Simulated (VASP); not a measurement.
# Cr in VASP: single point with LDA

Aim: the single point of Cr with LDA.

Everything below comes from runs of VASP 6.6.1. Logs are shortened: lines on timing, memory, paths and dates and some standing lists are left out, and cuts for length are marked.

## Step 1: The cell of the first run

The cell holds a single atom in a box, 1 atom: a = 14.000 Å, b = 14.400 Å, c = 14.800 Å, α = 90.00°, β = 90.00°, γ = 90.00°.

## Step 2: Single point, LDA, collinear spin, ferromagnetic start

INCAR

```
SYSTEM = Cr
  ALGO = Normal
  EDIFF = 1E-6
  ENCUT = 400
  GGA_COMPAT = .FALSE.
  ISIF = 2
  ISMEAR = -1
  ISPIN = 2
  ISYM = 0
  LASPH = .TRUE.
  LCHARG = .TRUE.
  LELF = .TRUE.
  LMAXMIX = 4
  LORBIT = 11
  LREAL = .FALSE.
  LVHAR = .TRUE.
  LWAVE = .FALSE.
  MAGMOM = 4
  NBANDS = 16
  NELM = 200
  PREC = Accurate
  SIGMA = 0.01
```

KPOINTS

```
k-points
0
G
  1 1 1
  0 0 0
```

POSCAR

```
Cr
1.0
   14.0000000000      0.0000000000      0.0000000000
    0.0000000000     14.4000000000      0.0000000000
    0.0000000000      0.0000000000     14.8000000000
Cr
1
Direct
    0.5000000000      0.5000000000      0.5000000000
```

Potentials or basis: VASP PAW LDA potentials, release 64 (Cr_pv).

Started as:

```
> cat potpaw_LDA.64/Cr_pv/POTCAR > POTCAR
> mpirun -np 1 vasp_gam > vasp.out
```

OUTCAR:

```text
SYSTEM = Cr
   EDIFF = 1E-6
   ENCUT = 400
   ISIF = 2
   ISMEAR = -1
   ISPIN = 2
   ISYM = 0
   LASPH = .TRUE.
   LORBIT = 11
   LREAL = .FALSE.
   NELM = 200
   PREC = Accurate

 ion  position               nearest neighbor table
   1  0.500  0.500  0.500-

IMPORTANT INFORMATION: All symmetrisations will be switched off!
NOSYMM: (Re-)initialisation of all symmetry stuff for point group C_1.

----------------------------------------------------------------------------------------

                                     Primitive cell

  volume of cell :    2983.6800

  direct lattice vectors                    reciprocal lattice vectors
    14.000000000  0.000000000  0.000000000     0.071428571  0.000000000  0.000000000
     0.000000000 14.400000000  0.000000000     0.000000000  0.069444444  0.000000000
     0.000000000  0.000000000 14.800000000     0.000000000  0.000000000  0.067567568

  length of vectors
    14.000000000 14.400000000 14.800000000     0.071428571  0.069444444  0.067567568

  position of ions in fractional coordinates (direct lattice)
     0.500000000  0.500000000  0.500000000

  ion indices of the primitive-cell ions
   primitive index   ion index
                 1           1

----------------------------------------------------------------------------------------

 KPOINTS: k-points

Automatic generation of k-mesh.
 Grid dimensions read from file:
 generate k-points for:    1    1    1

 Generating k-lattice:

  Cartesian coordinates                     Fractional coordinates (reciprocal lattice)
     0.071428571  0.000000000  0.000000000     1.000000000  0.000000000  0.000000000
     0.000000000  0.069444444  0.000000000     0.000000000  1.000000000  0.000000000
     0.000000000  0.000000000  0.067567568     0.000000000  0.000000000  1.000000000

  Length of vectors
     0.071428571  0.069444444  0.067567568

  Shift w.r.t. Gamma in fractional coordinates (k-lattice)
     0.000000000  0.000000000  0.000000000

 Subroutine IBZKPT returns following result:
 ===========================================

 Found      1 irreducible k-points:

 Following reciprocal coordinates:
            Coordinates               Weight
  0.000000  0.000000  0.000000      1.000000
   k-points           NKPTS =      1   k-points in BZ     NKDIM =      1   number of bands    NBANDS=     16
   number of dos      NEDOS =    301   number of ions     NIONS =      1
   total plane-waves  NPLWV = 903168
   dimension x,y,z NGX =    96 NGY =   96 NGZ =   98
   dimension x,y,z NGXF=   192 NGYF=  192 NGZF=  196
   ions per type =               1
   NGX,Y,Z   is equivalent  to a cutoff of  11.40, 11.08, 11.01 a.u.
   NGXF,Y,Z  is equivalent  to a cutoff of  22.80, 22.17, 22.02 a.u.
 SYSTEM =  Cr
   PREC   = accura    normal or accurate (medium, high low for compatibility)
   ISTART =      0    job   : 0-new  1-cont  2-samecut
   ICHARG =      2    charge: 1-file 2-atom 10-const
   ISPIN  =      2    spin polarized calculation?
   LNONCOLLINEAR =      F non collinear calculations
   LSORBIT =      F    spin-orbit coupling
   LASPH  =      T    aspherical Exc in radial PAW
   ENCUT  =  400.0 eV  29.40 Ry    5.42 a.u.  22.83 23.48 24.14*2*pi/ulx,y,z
   NELM   =    200;   NELMIN=  2; NELMDL= -5     # of ELM steps
   EDIFF  = 0.1E-05   stopping-criterion for ELM
   LREAL  =      F    real-space projection
   EDIFFG = 0.1E-04   stopping-criterion for IOM
   NSW    =      0    number of steps for IOM
   IBRION =     -1    ionic relax: 0-MD 1-quasi-New 2-CG
   NFREE  =      0    steps in history (QN), initial steepest desc. (CG)
   ISIF   =      2    stress and relaxation
   ISYM   =      0    0-nonsym 1-usesym 2-fastsym
   POTIM  = 0.5000    time-step for ionic-motion
   TEBEG  =    0.0;   TEEND  =   0.0 temperature during run
   PSTRESS=    0.0 pullay stress
   NELECT =      12.0000    total number of electrons
   NUPDOWN=      -1.0000    fix difference up-down
   EMIN   =  10.00;   EMAX   =-10.00  energy-range for DOS
   EFERMI =   0.00;   METHOD = LEGACY
   ISMEAR =    -1;   SIGMA  =   0.01  broadening in eV -4-tet -1-fermi 0-gaus
   EFERMI_NEDOS =   21; number of points for ismear=-14 and -15
   IALGO  =     38    algorithm
   IMIX   =      4    mixing-type and parameters
     AMIX     =   0.40;   BMIX     =  1.00
     AMIX_MAG =   1.60;   BMIX_MAG =  1.00
  volume/ion in A,a.u.               =    2983.68     20134.87
  Fermi-wavevector in a.u.,A,eV,Ry     =   0.260346  0.491983  0.922205  0.067780
  Thomas-Fermi vector in A             =   1.088001
   LORBIT       =     11    0 simple, 1 ext, 2 COOP (PROOUT), +10 PAW based schemes
   GGA     = CA    functional components
   LHFCALC =     F    Hartree Fock is set to
   AEXX    =    0.0000 exact exchange contribution
   IVDW    =     0    specifies the selected vdW correction
   LEPSILON=     F    determine dielectric tensor
   LRPA    =     F    only Hartree local field effects (RPA)
 spin polarized calculation
  energy-cutoff  :      400.00
  volume of cell :     2983.68
 maximum number of plane-waves:     27122
 NGX is ok and might be reduce to    90

 number of electron      12.0000014 magnetization       5.9999838

 Free energy of the ion-electron system (eV)
  ---------------------------------------------------
  ext. energy  EPLUGINS =         0.00000000
  ---------------------------------------------------
  free energy    TOTEN  =        -4.90902143 eV

  energy without entropy =       -4.90902143  energy(sigma->0) =       -4.90902143

 E-fermi :  -3.4434     XC(G=0):  -0.3616

 val. band max:       -3.7998810400   @ k =   0.0000   0.0000   0.0000
 cond. band min:      -2.3236838956   @ k =   0.0000   0.0000   0.0000
 fundamental gap:      1.4761971443
 Fermi energy:        -3.4434478107

 spin component 1

 k-point     1 :       0.0000    0.0000    0.0000
  band No.  band energies     occupation
      1     -45.9771      1.00000
      2     -45.9771      1.00000
      3     -45.9771      1.00000
      4      -4.5668      1.00000
      5      -3.7999      1.00000
      6      -3.7999      1.00000
[... 8 lines left out ...]
     15       0.5959      0.00000
     16       0.7170      0.00000
 Fermi energy:        -3.4434478107

 spin component 2

 k-point     1 :       0.0000    0.0000    0.0000
  band No.  band energies     occupation
      1     -41.9680      1.00000
      2     -41.9680      1.00000
      3     -41.9680      1.00000
      4      -2.3237      0.00000
      5      -0.1761      0.00000
      6      -0.1758      0.00000
[... 8 lines left out ...]
     15       0.6735      0.00000
     16       0.8941      0.00000

------------------------ aborting loop because EDIFF is reached ----------------------------------------

  FORCE on cell =-STRESS in cart. coord.  units (eV):
  Direction    XX          YY          ZZ          XY          YZ          ZX
  --------------------------------------------------------------------------------------
  -------------------------------------------------------------------------------------
  Total       -0.1267307     -0.1262389     -0.1273787     -0.0000031      0.0000017     -0.0000029
  in kB       -0.0680519     -0.0677878     -0.0683998     -0.0000017      0.0000009     -0.0000015
  external PRESSURE =      -0.0680798 kB  Pullay stress =       0.0000000 kB

 VOLUME and BASIS-vectors are now :
 -----------------------------------------------------------------------------
  energy-cutoff  :      400.00
  volume of cell :     2983.68
      direct lattice vectors                 reciprocal lattice vectors
    14.000000000  0.000000000  0.000000000     0.071428571  0.000000000  0.000000000
     0.000000000 14.400000000  0.000000000     0.000000000  0.069444444  0.000000000
     0.000000000  0.000000000 14.800000000     0.000000000  0.000000000  0.067567568

 POSITION                                       TOTAL-FORCE (eV/Angst)
 -----------------------------------------------------------------------------------
      7.00000      7.20000      7.40000        -0.000002      0.000001      0.000001
 -----------------------------------------------------------------------------------
    total drift:                               -0.000002      0.000001      0.000001

  FREE ENERGIE OF THE ION-ELECTRON SYSTEM (eV)
  ---------------------------------------------------
  free  energy   TOTEN  =        -4.9090214284 eV

  energy  without entropy=       -4.9090214284  energy(sigma->0) =       -4.90902143

 total charge

# of ion       s       p       d       tot
------------------------------------------
    1        0.261   5.977   4.336  10.574

 magnetization (x)

# of ion       s       p       d       tot
------------------------------------------
    1        0.261  -0.003   4.336   4.594
```

It took 5.3 min on 1 thread of Intel Xeon 8481C, shared host; peak memory 1.1 GiB.

What came out:

- Free energy: -4.9090 eV
- Pressure: 0.0 GPa
- Band gap on the k mesh: 1.48 eV
- Net moment: 6.00 μB per cell
- Site moments: Cr +4.59 μB
- Valence electrons inside the program's atomic spheres: Cr 10.57
